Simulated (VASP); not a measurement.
Runs of VASP 6.6.1 on HfMo. The structure is that of space group Pm-3m (No. 221), or close to it. The cells are those of the table. 

| task | cell | k mesh | cutoff (eV) | gap on the mesh (eV) | pressure (GPa) |
| --- | --- | --- | --- | --- | --- |
| relaxation of cell and atoms | relaxed from a = 3.341 Å, 2 atoms | 6 × 6 × 6 | 600 | none | -0.1 |
| single point | a = 3.341 Å, 2 atoms | 6 × 6 × 6 | 520 | none | -4.9 |
| single point | a = 3.311 Å, 2 atoms | 6 × 6 × 6 | 520 | none | (a) |
| single point | a = 3.310 Å, 2 atoms | 16 × 16 × 16 | 520 | none | -0.3 |

Alike in all rows: level r2SCAN; potentials or basis VASP PAW PBE potentials, release 64 (Hf_pv, Mo_sv); no spin polarisation; smearing gaussian 0.1 eV.

Problem. Fill in the values left out.

Solution. (a) -0.7.

Caveats: the PAW data sets were made with another functional, which shifts forces and pressure a little; spin-orbit coupling is left out, which moves the levels of the heavy elements; the cell stands under tension (at least some runs).

A k mesh can miss the band edges, and the runs leave out spin-orbit coupling on Hf, Mo.

A gap of «none» marks levels without a gap at the run's occupations.

Wall time of the runs with 2 atoms in the input: r2SCAN single point (3 runs), 37 s to 5.8 min each; r2SCAN cell relaxation, 2.1 min. They ran on one MPI rank of Intel Xeon 8481C. Launch command: `mpirun -np 1 vasp_std > vasp.out`. This isn't a like-for-like benchmark. The hosts were shared with other jobs, which can slow a run.
